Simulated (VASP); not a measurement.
Set up this calculation in VASP 6.6.1, as the native input.

```
Task                   : single point
Functional             : LDA
Potentials or basis    : VASP PAW LDA potentials, release 64 (Ta_pv, C)
Cutoff                 : 600 eV
k mesh                 : 8 × 8 × 8
Occupations            : gaussian, width 0.1 eV
Spin                   : no spin polarisation
Dipole correction      : no
Further INCAR settings : ALGO = Normal; EDIFF = 1e-06; NBANDS = 14
```

The structure of TaC lies in POSCAR:

```
TaC
1.0
    0.0000000000      2.2076607557      2.2076607557
    2.2076607557      0.0000000000      2.2076607557
    2.2076607557      2.2076607557      0.0000000000
Ta C
1 1
Direct
    0.0000000000      0.0000000000      0.0000000000
    0.5000000000      0.5000000000      0.5000000000
```

One way to write it, as run:

INCAR

```
SYSTEM = TaC
ALGO     = Normal         ! electronic algorithm
EDIFF    = 1E-6           ! SCF threshold, eV
ENCUT    = 600            ! plane-wave cutoff, eV
GGA      = CA             ! functional
GGA_COMPAT= .FALSE.      
ISIF     = 2              ! what is computed and relaxed
ISMEAR   = 0              ! smearing method
LASPH    = .TRUE.         ! aspherical terms in the spheres
LCHARG   = .TRUE.         ! write CHGCAR
LELF     = .TRUE.         ! ELF
LREAL    = .FALSE.        ! projectors in reciprocal space
LVHAR    = .TRUE.       
LWAVE    = .FALSE.        ! write WAVECAR
NBANDS   = 14             ! bands
NELM     = 120            ! most SCF steps
PREC     = Accurate       ! precision mode
SIGMA    = 0.1            ! smearing width, eV
```

KPOINTS

```
k-points
0
G
  8 8 8
  0 0 0
```

Potentials or basis: VASP PAW LDA potentials, release 64 (Ta_pv, C).

Launch:

```sh
$ cat potpaw_LDA.64/Ta_pv/POTCAR potpaw_LDA.64/C/POTCAR > POTCAR
$ mpirun -np 1 vasp_std > vasp.out
```

It gave:

```yaml
Pressure: 1.4 GPa
Band_gap_on_the_k_mesh: zero (an odd number of electrons rules out a gap without spin polarisation)
```

Caveat: spin-orbit coupling is left out, which moves the levels of the heavy elements; an odd number of electrons without spin polarisation forces a metal; a magnetic or distorted state may lie lower.

Run time: 40 s on 1 thread of Intel Xeon 8259CL, on a shared host, peak memory 0.12 GiB.
